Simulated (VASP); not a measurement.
# NaH (Fm-3m) in VASP: settings compared

NaH is run at these levels: PBE-based screened hybrid with 50 % exact exchange, HSE06; tasks: single point.

Everything below comes from runs of VASP 6.6.1. Logs are shortened: lines on timing, memory, paths and dates and some standing lists are left out, and cuts for length are marked.

### Step 1. The cell of the first run

Symmetry: Fm-3m, No. 225, cubic system. Conventional cell: a = 4.795 Å, b = 4.795 Å, c = 4.795 Å, α = 90.00°, β = 90.00°, γ = 90.00°. Na (site symmetry m-3m) has 6 H at 2.40 Å within 3.2 Å. H (site symmetry m-3m) has 6 Na at 2.40 Å within 3.2 Å.

### Step 2. Single point, PBE-based screened hybrid with 50 % exact exchange

POSCAR

```
NaH
1.0
    0.0000000000      2.3975122917      2.3975122917
    2.3975122917      0.0000000000      2.3975122917
    2.3975122917      2.3975122917      0.0000000000
Na H
1 1
Direct
    0.0000000000      0.0000000000      0.0000000000
    0.5000000000      0.5000000000      0.5000000000
```

INCAR.step1

```
ALGO = Normal ; EDIFF = 1E-5
ENCUT = 520 ; GGA = PE
ISIF = 2 ; ISMEAR = 0
LASPH = T ; LCHARG = F
LREAL = F ; LWAVE = T
NBANDS = 11 ; NELM = 60
PREC = Accurate ; SIGMA = 0.01
```

INCAR.step2

```
AEXX = 0.5 ; ALGO = Normal
EDIFF = 1E-6 ; ENCUT = 520
GGA = PE ; HFSCREEN = 0.2078
ISIF = 2 ; ISMEAR = 0
ISTART = 1 ; LASPH = T
LCHARG = F ; LHFCALC = T
LREAL = F ; LWAVE = F
NBANDS = 11 ; NELM = 60
PREC = Accurate ; PRECFOCK = Normal
SIGMA = 0.01
```

KPOINTS

```
k-points
0
Gamma
  4 4 4
```

Potentials or basis: VASP PAW PBE potentials, release 64 (Na_pv, H).

On the command line:

```bash
> cat potpaw_PBE.64/Na_pv/POTCAR potpaw_PBE.64/H/POTCAR > POTCAR
> cp INCAR.step1 INCAR
> mpirun -np 1 vasp_std > vasp.out
> cp INCAR.step2 INCAR
> mpirun -np 1 vasp_std > vasp.out
```

OUTCAR:

```text
AEXX = 0.5
   EDIFF = 1E-6
   ENCUT = 520
   GGA = PE
   HFSCREEN = 0.2078
   ISIF = 2
   ISMEAR = 0
   ISTART = 1
   LASPH = T
   LHFCALC = T
   LREAL = F
   NELM = 60
   PREC = Accurate
   PRECFOCK = Normal

 ion  position               nearest neighbor table
   1  0.000  0.000  0.000-
   2  0.500  0.500  0.500-

  LATTYP: Found a face centered cubic cell.
 ALAT       =     4.7950245834

  Lattice vectors:

 A1 = (   0.0000000000,   2.3975122917,   2.3975122917)
 A2 = (   2.3975122917,   0.0000000000,   2.3975122917)
 A3 = (   2.3975122917,   2.3975122917,   0.0000000000)

Analysis of symmetry for initial positions (statically):
=====================================================================
 Subroutine PRICEL returns:
 Original cell was already a primitive cell.

 Routine SETGRP: Setting up the symmetry group for a
 face centered cubic supercell.

 Subroutine GETGRP returns: Found 48 space group operations
 (whereof 48 operations were pure point group operations)
 out of a pool of 48 trial point group operations.

The static configuration has the point symmetry O_h .

Analysis of symmetry for dynamics (positions and initial velocities):
=====================================================================
 Subroutine PRICEL returns:
 Original cell was already a primitive cell.

 Routine SETGRP: Setting up the symmetry group for a
 face centered cubic supercell.

 Subroutine GETGRP returns: Found 48 space group operations
 (whereof 48 operations were pure point group operations)
 out of a pool of 48 trial point group operations.

The dynamic configuration has the point symmetry O_h .

 Subroutine INISYM returns: Found 48 space group operations
 (whereof 48 operations are pure point group operations),
 and found     1 'primitive' translations

----------------------------------------------------------------------------------------

                                     Primitive cell

  volume of cell :      27.5621

  direct lattice vectors                    reciprocal lattice vectors
     0.000000000  2.397512292  2.397512292    -0.208549504  0.208549504  0.208549504
     2.397512292  0.000000000  2.397512292     0.208549504 -0.208549504  0.208549504
     2.397512292  2.397512292  0.000000000     0.208549504  0.208549504 -0.208549504

  length of vectors
     3.390594399  3.390594399  3.390594399     0.361218337  0.361218337  0.361218337

  position of ions in fractional coordinates (direct lattice)
     0.000000000  0.000000000  0.000000000
     0.500000000  0.500000000  0.500000000

  ion indices of the primitive-cell ions
   primitive index   ion index
                 1           1
                 2           2

----------------------------------------------------------------------------------------

 KPOINTS: k-points

Automatic generation of k-mesh.
 Grid dimensions read from file:
 generate k-points for:    4    4    4

 Generating k-lattice:

  Cartesian coordinates                     Fractional coordinates (reciprocal lattice)
    -0.052137376  0.052137376  0.052137376     0.250000000  0.000000000  0.000000000
     0.052137376 -0.052137376  0.052137376     0.000000000  0.250000000  0.000000000
     0.052137376  0.052137376 -0.052137376     0.000000000  0.000000000  0.250000000

  Length of vectors
     0.090304584  0.090304584  0.090304584

  Shift w.r.t. Gamma in fractional coordinates (k-lattice)
     0.000000000  0.000000000  0.000000000

 Subroutine IBZKPT returns following result:
 ===========================================

 Found      8 irreducible k-points:

 Following reciprocal coordinates:
            Coordinates               Weight
  0.000000  0.000000  0.000000      1.000000
  0.250000  0.000000  0.000000      8.000000
  0.500000  0.000000  0.000000      4.000000
  0.250000  0.250000  0.000000      6.000000
  0.500000  0.250000  0.000000     24.000000
 -0.250000  0.250000  0.000000     12.000000
  0.500000  0.500000  0.000000      3.000000
 -0.250000  0.500000  0.250000      6.000000
   k-points           NKPTS =      8   k-points in BZ     NKDIM =     64   number of bands    NBANDS=     11
   number of dos      NEDOS =    301   number of ions     NIONS =      2
   total plane-waves  NPLWV =  21952
   dimension x,y,z NGX =    28 NGY =   28 NGZ =   28
   dimension x,y,z NGXF=    56 NGYF=   56 NGZF=   56
   ions per type =               1   1
   NGX,Y,Z   is equivalent  to a cutoff of  13.73, 13.73, 13.73 a.u.
   NGXF,Y,Z  is equivalent  to a cutoff of  27.46, 27.46, 27.46 a.u.
 SYSTEM =  unknown system
   PREC   = accura    normal or accurate (medium, high low for compatibility)
   ISTART =      1    job   : 0-new  1-cont  2-samecut
   ICHARG =      0    charge: 1-file 2-atom 10-const
   ISPIN  =      1    spin polarized calculation?
   LNONCOLLINEAR =      F non collinear calculations
   LSORBIT =      F    spin-orbit coupling
   LASPH  =      T    aspherical Exc in radial PAW
   ENCUT  =  520.0 eV  38.22 Ry    6.18 a.u.   6.30  6.30  6.30*2*pi/ulx,y,z
   NELM   =     60;   NELMIN=  2; NELMDL=  0     # of ELM steps
   EDIFF  = 0.1E-05   stopping-criterion for ELM
   LREAL  =      F    real-space projection
   EDIFFG = 0.1E-04   stopping-criterion for IOM
   NSW    =      0    number of steps for IOM
   IBRION =     -1    ionic relax: 0-MD 1-quasi-New 2-CG
   NFREE  =      0    steps in history (QN), initial steepest desc. (CG)
   ISIF   =      2    stress and relaxation
   ISYM   =      3    0-nonsym 1-usesym 2-fastsym
   POTIM  = 0.5000    time-step for ionic-motion
   TEBEG  =    0.0;   TEEND  =   0.0 temperature during run
   PSTRESS=    0.0 pullay stress
   NELECT =       8.0000    total number of electrons
   NUPDOWN=      -1.0000    fix difference up-down
   EMIN   =  10.00;   EMAX   =-10.00  energy-range for DOS
   EFERMI =   0.00;   METHOD = LEGACY
   ISMEAR =     0;   SIGMA  =   0.01  broadening in eV -4-tet -1-fermi 0-gaus
   EFERMI_NEDOS =   21; number of points for ismear=-14 and -15
   IALGO  =     38    algorithm
   IMIX   =      1    mixing-type and parameters
     AMIX     =   0.40;   BMIX     =  1.00
     AMIX_MAG =   1.60;   BMIX_MAG =  1.00
  volume/ion in A,a.u.               =      13.78        93.00
  Fermi-wavevector in a.u.,A,eV,Ry     =   1.083929  2.048328 15.985500  1.174901
  Thomas-Fermi vector in A             =   2.220006
   LORBIT       =      0    0 simple, 1 ext, 2 COOP (PROOUT), +10 PAW based schemes
   GGA     = PE    functional components
   LHFCALC =     T    Hartree Fock is set to
   PRECFOCK=normal    Normal, Fast or Accurate (Low or Medium for compatibility)
   ENCUT4O =  -1.0   cutoff for four orbital integrals eV
   NKREDX  =     1    reduce k-point grid by
   NKREDY  =     1    reduce k-point grid by
   NKREDZ  =     1    reduce k-point grid by
   AEXX    =    0.5000 exact exchange contribution
   HFSCREEN=    0.2078 screening length (either q_TF or 0.3 A-1)
   HFSCREENC=   0.2078 screening length for correlation (either q_TF or 0.3 A-1)
   ENCUTFOCK=  -1.0 apply spherical cutoff to Coloumb kernel
   IVDW    =     0    specifies the selected vdW correction
   LEPSILON=     F    determine dielectric tensor
   LRPA    =     F    only Hartree local field effects (RPA)
 non-spin polarized calculation
 Gauss-broadening in eV      SIGMA  =   0.01
  energy-cutoff  :      520.00
  volume of cell :       27.56
 maximum number of plane-waves:       754
 NGX is ok and might be reduce to    28

 number of electron       7.9999992 magnetization

 Free energy of the ion-electron system (eV)
  ---------------------------------------------------
  ext. energy  EPLUGINS =         0.00000000
  ---------------------------------------------------
  free energy    TOTEN  =        -6.47109212 eV

  energy without entropy =       -6.47109212  energy(sigma->0) =       -6.47109212

 E-fermi :  -2.5041     XC(G=0):  -5.3134

 val. band max:       -2.5599395439   @ k =  -0.2500   0.5000   0.2500
 cond. band min:       3.3772258364   @ k =   0.5000   0.0000   0.0000
 fundamental gap:      5.9371653803
 Fermi energy:        -2.5041162453

 k-point     1 :       0.0000    0.0000    0.0000
  band No.  band energies     occupation
      1     -29.1965      2.00000
      2     -29.1965      2.00000
      3     -29.1965      2.00000
      4      -6.8868      2.00000
      5      11.1939      0.00000
      6      16.0395      0.00000
      7      16.0395      0.00000
      8      16.0395      0.00000
      9      17.2517      0.00000
     10      17.2517      0.00000
     11      17.2517      0.00000

 k-point     2 :       0.2500    0.0000    0.0000
  band No.  band energies     occupation
      1     -29.2424      2.00000
      2     -29.2015      2.00000
      3     -29.2015      2.00000
      4      -5.6148      2.00000
      5       7.2793      0.00000
      6      11.9200      0.00000
      7      14.4773      0.00000
      8      14.4773      0.00000
      9      18.0896      0.00000
     10      18.0896      0.00000
     11      19.4266      0.00000

 k-point     3 :       0.5000    0.0000    0.0000
  band No.  band energies     occupation
      1     -29.2874      2.00000
      2     -29.2065      2.00000
      3     -29.2065      2.00000
      4      -3.6131      2.00000
      5       3.3772      0.00000
      6      11.1584      0.00000
      7      13.8182      0.00000
      8      13.8182      0.00000
      9      17.0184      0.00000
     10      17.0184      0.00000
     11      19.5901      0.00000

 k-point     4 :       0.2500    0.2500    0.0000
  band No.  band energies     occupation
      1     -29.2388      2.00000
      2     -29.2109      2.00000
      3     -29.2109      2.00000
      4      -5.2290      2.00000
      5       7.5943      0.00000
      6      11.7060      0.00000
      7      12.3047      0.00000
      8      12.3047      0.00000
      9      15.4670      0.00000
     10      20.8486      0.00000
     11      23.2677      0.00000

 k-point     5 :       0.5000    0.2500    0.0000
  band No.  band energies     occupation
      1     -29.2677      2.00000
      2     -29.2282      2.00000
      3     -29.2160      2.00000
      4      -3.2854      2.00000
      5       4.7577      0.00000
      6       7.7361      0.00000
      7      11.8843      0.00000
      8      12.9220      0.00000
      9      17.6564      0.00000
     10      20.8935      0.00000
     11      21.1836      0.00000

 k-point     6 :      -0.2500    0.2500    0.0000
  band No.  band energies     occupation
      1     -29.2607      2.00000
      2     -29.2297      2.00000
      3     -29.2066      2.00000
      4      -3.9357      2.00000
      5       5.7201      0.00000
      6       7.3365      0.00000
      7      13.4562      0.00000
      8      14.0811      0.00000
      9      19.3092      0.00000
     10      19.3354      0.00000
     11      20.3868      0.00000

 k-point     7 :       0.5000    0.5000    0.0000
  band No.  band energies     occupation
      1     -29.2724      2.00000
      2     -29.2255      2.00000
      3     -29.2255      2.00000
      4      -2.7563      2.00000
      5       4.2322      0.00000
      6      10.0414      0.00000
      7      10.9159      0.00000
      8      10.9159      0.00000
      9      12.4545      0.00000
     10      25.3965      0.00000
     11      26.9603      0.00000

 k-point     8 :      -0.2500    0.5000    0.2500
  band No.  band energies     occupation
      1     -29.2488      2.00000
      2     -29.2488      2.00000
      3     -29.2289      2.00000
      4      -2.5599      2.00000
      5       5.7843      0.00000
      6       5.7843      0.00000
      7       8.5446      0.00000
      8      17.3291      0.00000
      9      18.3133      0.00000
     10      18.3133      0.00000
     11      20.3498      0.00000

------------------------ aborting loop because EDIFF is reached ----------------------------------------

  FORCE on cell =-STRESS in cart. coord.  units (eV):
  Direction    XX          YY          ZZ          XY          YZ          ZX
  --------------------------------------------------------------------------------------
  -------------------------------------------------------------------------------------
  Total       -0.0339100     -0.0339100     -0.0339100      0.0000000      0.0000000     -0.0000000
  in kB       -1.9711784     -1.9711784     -1.9711784      0.0000000      0.0000000     -0.0000000
  external PRESSURE =      -1.9711784 kB  Pullay stress =       0.0000000 kB

 VOLUME and BASIS-vectors are now :
 -----------------------------------------------------------------------------
  energy-cutoff  :      520.00
  volume of cell :       27.56
      direct lattice vectors                 reciprocal lattice vectors
     0.000000000  2.397512292  2.397512292    -0.208549504  0.208549504  0.208549504
     2.397512292  0.000000000  2.397512292     0.208549504 -0.208549504  0.208549504
     2.397512292  2.397512292  0.000000000     0.208549504  0.208549504 -0.208549504

 POSITION                                       TOTAL-FORCE (eV/Angst)
 -----------------------------------------------------------------------------------
      0.00000      0.00000      0.00000        -0.000000     -0.000000     -0.000000
      2.39751      2.39751      2.39751         0.000000      0.000000      0.000000
 -----------------------------------------------------------------------------------
    total drift:                                0.000001      0.000002      0.000002

  FREE ENERGIE OF THE ION-ELECTRON SYSTEM (eV)
  ---------------------------------------------------
  free  energy   TOTEN  =        -6.4710921179 eV

  energy  without entropy=       -6.4710921179  energy(sigma->0) =       -6.47109212
```

Run time: 38 s. Hardware: 1 thread of Intel Xeon Platinum 8488C (Sapphire Rapids), shared host; peak memory 0.24 GiB.

What came out:

```
Free energy            : -6.4711 eV
Pressure               : -0.2 GPa
Band gap on the k mesh : 5.94 eV (least direct gap 6.99 eV)
```

Caveat: the k points lie up to 0.57 Å⁻¹ apart; the structure was generated, so it needn't be the stable form of NaH; the PAW data sets were made with another functional, which shifts forces and pressure a little.

### Step 3. Single point, HSE06

POSCAR is that of step 2.

INCAR.step1

```
ALGO = Normal
EDIFF = 1E-5
ENCUT = 520
GGA = PE
ISIF = 2
ISMEAR = 0
LASPH = True
LREAL = False
LWAVE = True
NBANDS = 11
NELM = 80
PREC = Accurate
SIGMA = 0.01
```

INCAR.step2

```
ALGO = Normal
EDIFF = 1E-7
ENCUT = 520
GGA = PE
HFSCREEN = 0.2079
ISIF = 2
ISMEAR = 0
ISTART = 1
LASPH = True
LCHARG = True
LELF = True
LHFCALC = True
LREAL = False
LVHAR = True
LWAVE = False
NBANDS = 11
NELM = 80
PREC = Accurate
PRECFOCK = Normal
SIGMA = 0.01
```

KPOINTS is that of step 2.

Potentials or basis: VASP PAW PBE potentials, release 64 (Na_pv, H).

On the command line:

```bash
> cat potpaw_PBE.64/Na_pv/POTCAR potpaw_PBE.64/H/POTCAR > POTCAR
> cp INCAR.step1 INCAR
> mpirun -np 1 vasp_std > vasp.out
> cp INCAR.step2 INCAR
> mpirun -np 1 vasp_std > vasp.out
```

Run time: 44 s. Hardware: 1 thread of Intel Xeon Platinum 8488C (Sapphire Rapids), shared host; peak memory 0.24 GiB.

Results (log left out):

```yaml
Free_energy: -5.7630 eV
Pressure: 0.2 GPa
Band_gap_on_the_k_mesh: 4.85 eV (least direct gap 5.81 eV)
```

Levels at points of the mesh, in eV from the valence-band top:
```
           k point  band 1  band 2  band 3  band 4  band 5  band 6  band 7  band 8
(0.00, 0.00, 0.00)  -24.35  -24.35  -24.35   -4.02   12.19   17.18   17.18   17.18
(0.50, 0.00, 0.00)  -24.45  -24.36  -24.36   -0.97    4.85   12.33   14.94   14.94
(0.50, 0.50, 0.00)  -24.43  -24.38  -24.38   -0.19    5.72   11.35   12.13   12.13
```

Caveat: the k points lie up to 0.57 Å⁻¹ apart; the structure was generated, so it needn't be the stable form of NaH; the PAW data sets were made with another functional, which shifts forces and pressure a little. A k mesh can miss the band edges.
